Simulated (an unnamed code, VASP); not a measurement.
# One calculation of LuH2, two programs

```
Lu H
1.0
     0.00000    2.45510    2.45510
     2.45510    0.00000    2.45510
     2.45510    2.45510    0.00000
Lu H
1 2
Direct
  0.00000 0.00000 0.00000
  0.25000 0.25000 0.25000
  0.75000 0.75000 0.75000
```

Alike in both runs: functional LDA; k mesh 11 × 11 × 11; occupations gaussian, width 0.1 eV; no spin polarisation.

The unnamed code relaxed the structure, and its values are those at the end. VASP's run is a single point on that final structure, the one shown.

```csv
,VASP,unnamed code
version,VASP 6.6.1,unnamed code
potentials or method,"VASP PAW PBE potentials, release 64 (Lu, H), cutoff 520 eV","plane waves, PAW"
valence electrons in the cell,27,27
```

|  | VASP | unnamed code | unnamed code less VASP |
| --- | --- | --- | --- |
| pressure (GPa) | 0.7 | 0.0 | -0.69 |

VASP's potentials were made for PBE, not for LDA. LDA's correlation is that of Perdew and Zunger in VASP and of Perdew and Wang (1992) in the unnamed code.

Spin-orbit coupling is off throughout.
